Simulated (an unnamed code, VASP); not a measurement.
## One calculation of Si3Ge2, two programs

```
CELL_PARAMETERS angstrom
1.84820 1.06706 7.55574
-1.84820 1.06706 7.55574
0.00000 -2.13412 7.55574
ATOMIC_POSITIONS crystal
Si 0.50000 0.50000 0.50000
Si 0.30741 0.30741 0.30741
Si 0.69259 0.69259 0.69259
Ge 0.10122 0.10122 0.10122
Ge 0.89878 0.89878 0.89878
```

Alike in both runs: functional PBE; k mesh 12 × 12 × 12; occupations gaussian, width 0.1 eV; no spin polarisation.

The unnamed code relaxed the structure, and its values are those at the end. VASP's run is a single point on that final structure, the one shown.

|  | VASP | unnamed code |
| --- | --- | --- |
| version | VASP 6.6.1 | unnamed code |
| potentials or method | VASP PAW PBE potentials, release 64 (Si, Ge_d) | scalar-relativistic, plane waves, PAW |
| plane-wave cutoff (eV) | 520 | 420 |
| valence electrons in the cell | 40 | 40 |

|  | VASP | unnamed code | unnamed code less VASP |
| --- | --- | --- | --- |
| gap on the k mesh at the Fermi level (eV) | none | none | - |
| pressure (GPa) | 0.0 | 0.0 | +0.02 |

A gap of «none» marks a metal or a gap that the smearing closes.

Cost of the runs:

|  | unnamed code | VASP |
| --- | --- | --- |
| wall time | 6.9 min | not given |
| run on | 1 thread | 1 core |
| processor | AMD EPYC 7R43 (Zen 3) | Intel Xeon 6975P-C (Granite Rapids) |
| launch command | `dft run input.yaml --threads 1 --pin off --max-ram 2560MiB --backend cpu --events-out ev --progress --plain --runs-dir out` | `mpirun -np 1 vasp_std > vasp.out` |

Each time is that of a single run on a host shared with other jobs, which can slow it. The unnamed code's time covers its whole relaxation, of 22 steps. The unnamed code was a development build. These times show the scale of the cost.
